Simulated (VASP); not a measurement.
Wanted: the native input for a VASP 6.6.1 run.

- Task: single point
- Functional: PBEsol
- Potentials or basis: VASP PAW PBE potentials, release 64 (Be)
- Cutoff: 520 eV
- k mesh: 24 × 24 × 12
- Occupations: fermi-dirac, width 0.15 eV
- Spin: no spin polarisation
- Dipole correction: no
- Further INCAR settings: ALGO = Normal; EDIFF = 1e-06; NBANDS = 9

The structure of Be lies in POSCAR:

```
Be
1.0
    2.2568941907      0.0000000000      0.0000000000
   -1.1284470953      1.9545277028      0.0000000000
    0.0000000000      0.0000000000      3.5540529118
Be
2
Direct
    0.3333333333      0.6666666667      0.2500000000
    0.6666666667      0.3333333333      0.7500000000
```

The input as run:

INCAR

```
SYSTEM = Be
PREC = Accurate
ENCUT = 520
EDIFF = 1E-6
ISMEAR = -1
SIGMA = 0.15
LREAL = .False.
LASPH = .True.
NELM = 60
ALGO = Normal
ISIF = 2
LWAVE = .False.
LCHARG = .False.
GGA = PS
NBANDS = 9
```

KPOINTS

```
regular mesh
0
Gamma
  24 24 12
  0 0 0
```

Potentials or basis: VASP PAW PBE potentials, release 64 (Be).

The run is started by

```bash
$ cat potpaw_PBE.64/Be/POTCAR > POTCAR
$ mpirun -np 1 vasp_std > vasp.out
```

Results of the run:

```
Pressure               : 0.4 GPa
Band gap on the k mesh : zero (bands 2 and 3 overlap by 2.08 eV)
```

Caveat: the PAW data sets were made with another functional, which shifts forces and pressure a little.

Run time: 24 s on 1 thread of Intel Xeon 8481C, on a shared host, peak memory 0.16 GiB.
